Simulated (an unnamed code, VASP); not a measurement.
**One calculation of Si8N, two programs**

```
Si N
1.0
     4.72183    2.72615    1.88746
    -4.72183    2.72615    1.88746
     0.00000   -5.45229    1.88746
Si N
8 1
Direct
  0.01980 0.71790 0.52168
  0.98020 0.28210 0.47832
  0.71400 0.71400 0.71400
  0.28210 0.47832 0.98020
  0.47832 0.98020 0.28210
  0.71790 0.52168 0.01980
  0.28600 0.28600 0.28600
  0.52168 0.01980 0.71790
  0.63457 0.85501 0.26980
```

Alike in both runs: task single point; functional PBE; k mesh 6 × 6 × 6; occupations gaussian, width 0.15 eV; no spin polarisation.

```csv
,VASP,unnamed code
version,VASP 6.6.1,unnamed code
potentials or method,"VASP PAW PBE potentials, release 64 (Si, N)","scalar-relativistic, plane waves, PAW"
plane-wave cutoff (eV),520,420
valence electrons in the cell,37,37
```

```tsv
	VASP	unnamed code	unnamed code less VASP
gap on the k mesh at the Fermi level (eV)	none	none	-
pressure (GPa)	17.2	17.5	+0.32
traceless stress, the component that is largest in VASP (GPa)	27.53	27.92	+0.387
rms of the force components (eV/Å)	7.303	7.407	+0.1043
```

Atom by atom the forces differ by 0.105 eV/Å (rms over components). A gap of «none» marks a metal or a gap that the smearing closes.

Cost of the runs:

|  | VASP | unnamed code |
| --- | --- | --- |
| wall time | not given | 13 s |
| run on | 1 core | 4 threads |
| processor | virtual AMD Turin | Arm Neoverse V1 |
| launch command | `mpirun -np 1 vasp_std > vasp.out` | `dft run input.yaml --threads 4 --pin off --max-ram 8192MiB --backend cpu --events-out ev --progress --plain --runs-dir out` |

Each time is that of a single run on a shared host, so it is rough. A time includes anything else that the run computed. The unnamed code was a development build.
